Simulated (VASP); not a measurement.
# Hf4Si3O16 (a cell with a defect) (vacancy hop of Si) in VASP: notebook

Hf4Si3O16 (a cell with a defect) (vacancy hop of Si) is run at these levels: PBE; tasks: single point.

Program: VASP 6.6.1. These are calculated values, not measurements. Logs are shortened: lines on timing, memory, paths and dates and some standing lists are left out, and cuts for length are marked.

### 1 The cell of the first run

The cell holds a defect, 23 atoms: a = 6.645 Å, b = 6.645 Å, c = 6.014 Å, α = 90.00°, β = 90.00°, γ = 90.00°.

### 2 Single point, PBE

Contents of INCAR:

```
SYSTEM = Hf4Si3O16
PREC = Accurate
ENCUT = 520
EDIFF = 1E-6
ISMEAR = -1
SIGMA = 0.01
LREAL = .FALSE.
LASPH = .TRUE.
NELM = 120
ALGO = Normal
ISIF = 2
LWAVE = .FALSE.
LCHARG = .TRUE.
GGA = PE
LELF = .TRUE.
LVHAR = .TRUE.
NBANDS = 91
GGA_COMPAT = .FALSE.
```

Contents of KPOINTS:

```
Automatic mesh
0
G
  1 1 1
  0 0 0
```

Contents of POSCAR:

```
Hf4Si3O16
1.0
    6.6453439200      0.0000000000      0.0000000000
    0.0000000000      6.6453439200      0.0000000000
    0.0000000000      0.0000000000      6.0143162900
Hf Si O
4 3 16
Direct
    0.0006256659      0.0002467659     -0.0000390808
    0.5005720242      0.5002525331      0.5000104674
    0.0005646330      0.5002414735      0.2497666397
    0.5006062764      0.0002546064      0.7501400234
    0.0005835103      0.5002202950      0.7535406697
    0.5005802228      0.0002713668      0.2463688957
    0.0006155922      0.0002682153      0.4999659763
    0.0006416440      0.8119830587      0.3279815190
    0.5006488517      0.3113468848      0.8126796444
    0.1852400817      0.5002650057      0.5778592145
    0.6906058231      0.0002500460      0.0760514662
    0.3106004770      0.0002623979      0.0759896519
    0.8159868181      0.5002082608      0.5777651030
    0.0006283442      0.1885291072      0.3279679823
    0.5006945327      0.6891669691      0.8125640827
    0.3116926578      0.5001964994      0.1873300846
    0.8123292114      0.0002342436      0.6719360165
    0.0005531214      0.6902230021      0.9239006769
    0.5006154183      0.1848866997      0.4221096462
    0.0005358835      0.3102303249      0.9239044343
    0.5004967802      0.8156443009      0.4221000948
    0.1888663808      0.0002721570      0.6719834205
    0.6894395467      0.5002783142      0.1873561633
```

Potentials or basis: VASP PAW PBE potentials, release 64 (Hf_pv, Si, O).

The run is started by

```console
cat potpaw_PBE.64/Hf_pv/POTCAR potpaw_PBE.64/Si/POTCAR potpaw_PBE.64/O/POTCAR > POTCAR
mpirun -np 1 vasp_gam > vasp.out
```

OUTCAR:

```text
SYSTEM = Hf4Si3O16
   PREC = Accurate
   ENCUT = 520
   EDIFF = 1E-6
   ISMEAR = -1
   LREAL = .FALSE.
   LASPH = .TRUE.
   NELM = 120
   ISIF = 2
   GGA = PE

 ion  position               nearest neighbor table
   1  0.001  0.000  1.000-  12 2.11  20 2.11  18 2.11  11 2.11  22 2.34  14 2.34   8 2.34  17 2.34
                             7 3.01   7 3.01   4 3.65   3 3.65   3 3.65   4 3.65
   2  0.501  0.500  0.500-  10 2.15  19 2.15  13 2.15  21 2.15  15 2.26  23 2.26  16 2.26   9 2.26
                             4 3.65   4 3.65   3 3.65   3 3.65
   3  0.001  0.500  0.250-  23 2.10  16 2.10  14 2.12   8 2.12  13 2.32  10 2.32  18 2.33  20 2.33
                             5 2.98   5 3.03   1 3.65   1 3.65   2 3.65   2 3.65
   4  0.501  0.000  0.750-  15 2.10   9 2.10  17 2.12  22 2.12  21 2.32  19 2.32  12 2.33  11 2.33
                             6 2.98   6 3.03   1 3.65   1 3.65   2 3.65   2 3.65
   5  0.001  0.500  0.754-  10 1.62  13 1.62  20 1.63  18 1.63   3 2.98   3 3.03
   6  0.501  0.000  0.246-  19 1.62  21 1.62  12 1.63  11 1.63   4 2.98   4 3.03
   7  0.001  0.000  0.500-  14 1.62  22 1.62  17 1.62   8 1.62   1 3.01   1 3.01
   8  0.001  0.812  0.328-   7 1.62   3 2.12   1 2.34
   9  0.501  0.311  0.813-   4 2.10   2 2.26
  10  0.185  0.500  0.578-   5 1.62   2 2.15   3 2.32
  11  0.691  0.000  0.076-   6 1.63   1 2.11   4 2.33
  12  0.311  0.000  0.076-   6 1.63   1 2.11   4 2.33
  13  0.816  0.500  0.578-   5 1.62   2 2.15   3 2.32
  14  0.001  0.189  0.328-   7 1.62   3 2.12   1 2.34
  15  0.501  0.689  0.813-   4 2.10   2 2.26
  16  0.312  0.500  0.187-   3 2.10   2 2.26
  17  0.812  0.000  0.672-   7 1.62   4 2.12   1 2.34
  18  0.001  0.690  0.924-   5 1.63   1 2.11   3 2.33
  19  0.501  0.185  0.422-   6 1.62   2 2.15   4 2.32
  20  0.001  0.310  0.924-   5 1.63   1 2.11   3 2.33
  21  0.500  0.816  0.422-   6 1.62   2 2.15   4 2.32
  22  0.189  0.000  0.672-   7 1.62   4 2.12   1 2.34
  23  0.689  0.500  0.187-   3 2.10   2 2.26

  LATTYP: Found a simple tetragonal cell.
 ALAT       =     6.6453439200
 C/A-ratio  =     0.9050421411

  Lattice vectors:

 A1 = (   6.6453439200,   0.0000000000,   0.0000000000)
 A2 = (   0.0000000000,   6.6453439200,   0.0000000000)
 A3 = (   0.0000000000,   0.0000000000,   6.0143162900)

Analysis of symmetry for initial positions (statically):
=====================================================================
 Subroutine PRICEL returns:
 Original cell was already a primitive cell.

 Routine SETGRP: Setting up the symmetry group for a
 simple tetragonal supercell.

 Subroutine GETGRP returns: Found  1 space group operations
 (whereof  1 operations were pure point group operations)
 out of a pool of 16 trial point group operations.

The static configuration has the point symmetry C_1 .

Analysis of symmetry for dynamics (positions and initial velocities):
=====================================================================
 Subroutine PRICEL returns:
 Original cell was already a primitive cell.

 Routine SETGRP: Setting up the symmetry group for a
 simple tetragonal supercell.

 Subroutine GETGRP returns: Found  1 space group operations
 (whereof  1 operations were pure point group operations)
 out of a pool of 16 trial point group operations.

The dynamic configuration has the point symmetry C_1 .

 Subroutine INISYM returns: Found  1 space group operations
 (whereof  1 operations are pure point group operations),
 and found     1 'primitive' translations

----------------------------------------------------------------------------------------

                                     Primitive cell

  volume of cell :     265.5958

  direct lattice vectors                    reciprocal lattice vectors
     6.645343920  0.000000000  0.000000000     0.150481301  0.000000000  0.000000000
     0.000000000  6.645343920  0.000000000     0.000000000  0.150481301  0.000000000
     0.000000000  0.000000000  6.014316290     0.000000000  0.000000000  0.166269939

  length of vectors
     6.645343920  6.645343920  6.014316290     0.150481301  0.150481301  0.166269939

  position of ions in fractional coordinates (direct lattice)
     0.000625666  0.000246766  0.999960919
     0.500572024  0.500252533  0.500010467
     0.000564633  0.500241473  0.249766640
     0.500606276  0.000254606  0.750140023
     0.000583510  0.500220295  0.753540670
     0.500580223  0.000271367  0.246368896
[... 15 lines left out ...]
     0.188866381  0.000272157  0.671983420
     0.689439547  0.500278314  0.187356163

  ion indices of the primitive-cell ions
   primitive index   ion index
                 1           1
                 2           2
                 3           3
                 4           4
                 5           5
                 6           6
[... 15 lines left out ...]
                22          22
                23          23

----------------------------------------------------------------------------------------

 KPOINTS: Automatic mesh

Automatic generation of k-mesh.
 Grid dimensions read from file:
 generate k-points for:    1    1    1

 Generating k-lattice:

  Cartesian coordinates                     Fractional coordinates (reciprocal lattice)
     0.150481301  0.000000000  0.000000000     1.000000000  0.000000000  0.000000000
     0.000000000  0.150481301  0.000000000     0.000000000  1.000000000  0.000000000
     0.000000000  0.000000000  0.166269939     0.000000000  0.000000000  1.000000000

  Length of vectors
     0.150481301  0.150481301  0.166269939

  Shift w.r.t. Gamma in fractional coordinates (k-lattice)
     0.000000000  0.000000000  0.000000000

 Subroutine IBZKPT returns following result:
 ===========================================

 Found      1 irreducible k-points:

 Following reciprocal coordinates:
            Coordinates               Weight
  0.000000  0.000000  0.000000      1.000000
   k-points           NKPTS =      1   k-points in BZ     NKDIM =      1   number of bands    NBANDS=     91
   number of dos      NEDOS =    301   number of ions     NIONS =     23
   total plane-waves  NPLWV = 120000
   dimension x,y,z NGX =    50 NGY =   50 NGZ =   48
   dimension x,y,z NGXF=   100 NGYF=  100 NGZF=   96
   ions per type =               4   3  16
   NGX,Y,Z   is equivalent  to a cutoff of  12.51, 12.51, 13.27 a.u.
   NGXF,Y,Z  is equivalent  to a cutoff of  25.02, 25.02, 26.54 a.u.
 SYSTEM =  Hf4Si3O16
   PREC   = accura    normal or accurate (medium, high low for compatibility)
   ISTART =      0    job   : 0-new  1-cont  2-samecut
   ICHARG =      2    charge: 1-file 2-atom 10-const
   ISPIN  =      1    spin polarized calculation?
   LNONCOLLINEAR =      F non collinear calculations
   LSORBIT =      F    spin-orbit coupling
   LASPH  =      T    aspherical Exc in radial PAW
   ENCUT  =  520.0 eV  38.22 Ry    6.18 a.u.  12.36 12.36 11.18*2*pi/ulx,y,z
   NELM   =    120;   NELMIN=  2; NELMDL= -5     # of ELM steps
   EDIFF  = 0.1E-05   stopping-criterion for ELM
   LREAL  =      F    real-space projection
   EDIFFG = 0.1E-04   stopping-criterion for IOM
   NSW    =      0    number of steps for IOM
   IBRION =     -1    ionic relax: 0-MD 1-quasi-New 2-CG
   NFREE  =      0    steps in history (QN), initial steepest desc. (CG)
   ISIF   =      2    stress and relaxation
   ISYM   =      2    0-nonsym 1-usesym 2-fastsym
   POTIM  = 0.5000    time-step for ionic-motion
   TEBEG  =    0.0;   TEEND  =   0.0 temperature during run
   PSTRESS=    0.0 pullay stress
   NELECT =     148.0000    total number of electrons
   NUPDOWN=      -1.0000    fix difference up-down
   EMIN   =  10.00;   EMAX   =-10.00  energy-range for DOS
   EFERMI =   0.00;   METHOD = LEGACY
   ISMEAR =    -1;   SIGMA  =   0.01  broadening in eV -4-tet -1-fermi 0-gaus
   EFERMI_NEDOS =   21; number of points for ismear=-14 and -15
   IALGO  =     38    algorithm
   IMIX   =      4    mixing-type and parameters
     AMIX     =   0.40;   BMIX     =  1.00
     AMIX_MAG =   1.60;   BMIX_MAG =  1.00
  volume/ion in A,a.u.               =      11.55        77.93
  Fermi-wavevector in a.u.,A,eV,Ry     =   1.347168  2.545778 24.692682  1.814861
  Thomas-Fermi vector in A             =   2.474940
   LORBIT       =      0    0 simple, 1 ext, 2 COOP (PROOUT), +10 PAW based schemes
   GGA     = PE    functional components
   LHFCALC =     F    Hartree Fock is set to
   AEXX    =    0.0000 exact exchange contribution
   IVDW    =     0    specifies the selected vdW correction
   LEPSILON=     F    determine dielectric tensor
   LRPA    =     F    only Hartree local field effects (RPA)
 non-spin polarized calculation
  energy-cutoff  :      520.00
  volume of cell :      265.60
 maximum number of plane-waves:      3592
 NGX is ok and might be reduce to    50
   NGX = 25   NGY = 25   NGZ = 23

 number of electron     147.9999945 magnetization

 Free energy of the ion-electron system (eV)
  ---------------------------------------------------
  ext. energy  EPLUGINS =         0.00000000
  ---------------------------------------------------
  free energy    TOTEN  =      -193.85323185 eV

  energy without entropy =     -193.81511707  energy(sigma->0) =     -193.83417446

 E-fermi :   2.3465     XC(G=0): -10.6930

 val. band max:        2.3434747536   @ k =   0.0000   0.0000   0.0000
 cond. band min:       2.3585395940   @ k =   0.0000   0.0000   0.0000
 fundamental gap:      0.0150648405
 Fermi energy:         2.3464503428

 k-point     1 :       0.0000    0.0000    0.0000
  band No.  band energies     occupation
      1     -27.6102      2.00000
      2     -27.6101      2.00000
      3     -27.6090      2.00000
      4     -27.3350      2.00000
      5     -27.3342      2.00000
      6     -27.2953      2.00000
[... 78 lines left out ...]
     85       8.6540      0.00000
     86       8.6554      0.00000
 [bands above 86 left out]

------------------------ aborting loop because EDIFF is reached ----------------------------------------

  FORCE on cell =-STRESS in cart. coord.  units (eV):
  Direction    XX          YY          ZZ          XY          YZ          ZX
  --------------------------------------------------------------------------------------
  -------------------------------------------------------------------------------------
  Total       -8.1309860     -8.1258448      3.7907213     -0.0021077     -0.0027582     -0.0019069
  in kB      -49.0492765    -49.0182633     22.8671082     -0.0127144     -0.0166384     -0.0115031
  external PRESSURE =     -25.0668105 kB  Pullay stress =       0.0000000 kB

 VOLUME and BASIS-vectors are now :
 -----------------------------------------------------------------------------
  energy-cutoff  :      520.00
  volume of cell :      265.60
      direct lattice vectors                 reciprocal lattice vectors
     6.645343920  0.000000000  0.000000000     0.150481301  0.000000000  0.000000000
     0.000000000  6.645343920  0.000000000     0.000000000  0.150481301  0.000000000
     0.000000000  0.000000000  6.014316290     0.000000000  0.000000000  0.166269939

 POSITION                                       TOTAL-FORCE (eV/Angst)
 -----------------------------------------------------------------------------------
      0.00416      0.00164      6.01408        -0.002989     -0.001618      0.000213
      3.32647      3.32435      3.00722         0.001334      0.000686     -0.002667
      0.00375      3.32428      1.50218         0.000893      0.001323      0.062198
      3.32670      0.00169      4.51158         0.001282      0.000128     -0.061963
      0.00388      3.32414      4.53203        -0.000609      0.001922      0.009467
      3.32653      0.00180      1.48174         0.001244     -0.000842     -0.009325
[... 15 lines left out ...]
      1.25508      0.00181      4.04152         0.123756      0.000425      0.110641
      4.58156      3.32452      1.12682         0.041383      0.000372      0.083342
 -----------------------------------------------------------------------------------
    total drift:                                0.001337      0.000579      0.000202

  FREE ENERGIE OF THE ION-ELECTRON SYSTEM (eV)
  ---------------------------------------------------
  free  energy   TOTEN  =      -193.8532318457 eV

  energy  without entropy=     -193.8151170653  energy(sigma->0) =     -193.83417446
```

Run time: 96 s. Hardware: 1 thread of AMD EPYC 7R43 (Zen 3), shared host; peak memory 0.29 GiB.

What came out:

```yaml
Free_energy: -193.8532 eV
Pressure: -2.5 GPa
Largest_force: 0.188 eV/Å
Band_gap_on_the_k_mesh: 0.01 eV
```

Forces on the atoms (eV/Å):
```
Hf  -0.003 -0.002  0.000
Hf   0.001  0.001 -0.003
Hf   0.001  0.001  0.062
Hf   0.001  0.000 -0.062
Si  -0.001  0.002  0.009
Si   0.001 -0.001 -0.009
Si   0.000 -0.003 -0.001
O    0.000 -0.124 -0.111
O   -0.001 -0.040 -0.084
O    0.146  0.000 -0.101
O    0.148  0.000 -0.116
O   -0.146  0.000 -0.114
O   -0.147  0.000 -0.102
O    0.000  0.124 -0.111
O   -0.001  0.040 -0.082
O   -0.042  0.001  0.083
O   -0.124  0.000  0.111
O    0.000  0.148  0.116
O    0.000  0.147  0.103
O    0.001 -0.146  0.115
O    0.001 -0.148  0.103
O    0.124  0.000  0.111
O    0.041  0.000  0.083
```

Stress tensor (GPa, compression positive):
```
-4.90  0.00  0.00
 0.00 -4.90  0.00
 0.00  0.00  2.29
```

Caveat: the k points lie up to 1.04 Å⁻¹ apart; spin-orbit coupling is left out, which moves the levels of the heavy elements.

(Part 1 of 2 ends here.)
